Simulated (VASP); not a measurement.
Write the native input for VASP 6.6.1 that does the following.

```yaml
Task: single point
Functional: PBE
Potentials_or_basis: VASP PAW PBE potentials, release 64 (Os_sv_GW, O)
Cutoff: 700 eV
k_mesh: 7 × 7 × 4
Occupations: gaussian, width 0.05 eV
Spin: non-collinear spin, zero start, spin-orbit coupling
Starting_moments: "[[0.0, 0.0, 0.0], [0.0, 0.0, 0.0]] μB"
Dipole_correction: no
Further_INCAR_settings: ALGO = Normal; EDIFF = 1e-06; NBANDS = 34
```

The structure of OsO lies in POSCAR:

```
OsO
1.0
    3.3211167600      0.0000000000      0.0000000000
   -1.6605583800      2.8761714800      0.0000000000
    0.0000000000      0.0000000000      4.6590329000
Os O
1 1
Direct
    0.0000000000      0.0000000000      0.5000000000
    0.0000000000      0.0000000000      0.0000000000
```

The input as run:

INCAR

```
SYSTEM = OsO
  ALGO = Normal
  EDIFF = 1E-6
  ENCUT = 700
  GGA = PE
  GGA_COMPAT = .FALSE.
  ISIF = 2
  ISMEAR = 0
  LASPH = .TRUE.
  LCHARG = .FALSE.
  LMAXMIX = 4
  LORBIT = 11
  LORBMOM = .TRUE.
  LREAL = .FALSE.
  LSORBIT = .TRUE.
  LWAVE = .FALSE.
  MAGMOM = 0 0 0 0 0 0
  NBANDS = 34
  NELM = 200
  PREC = Accurate
  SIGMA = 0.05
```

KPOINTS

```
k-points
0
G
  7 7 4
  0 0 0
```

Potentials or basis: VASP PAW PBE potentials, release 64 (Os_sv_GW, O).

Run with:

```console
$ cat potpaw_PBE.64/Os_sv_GW/POTCAR potpaw_PBE.64/O/POTCAR > POTCAR
$ mpirun -np 1 vasp_ncl > vasp.out
```

Results of the run:

```json
{
  "Pressure": "-38.4 GPa",
  "Net moment": "0.00 μB per cell",
  "Valence electrons inside the program's atomic spheres": "Os 14.06; O 4.71"
}
```

Caveat: the stress differs along the axes, from -74 to -21 GPa.

Run time: 2.2 min on 1 thread of Intel(R) Xeon(R) Platinum 8259CL CPU @ 2.50GHz (Skylake/Cascade Lake), on a shared host, peak memory 0.37 GiB.
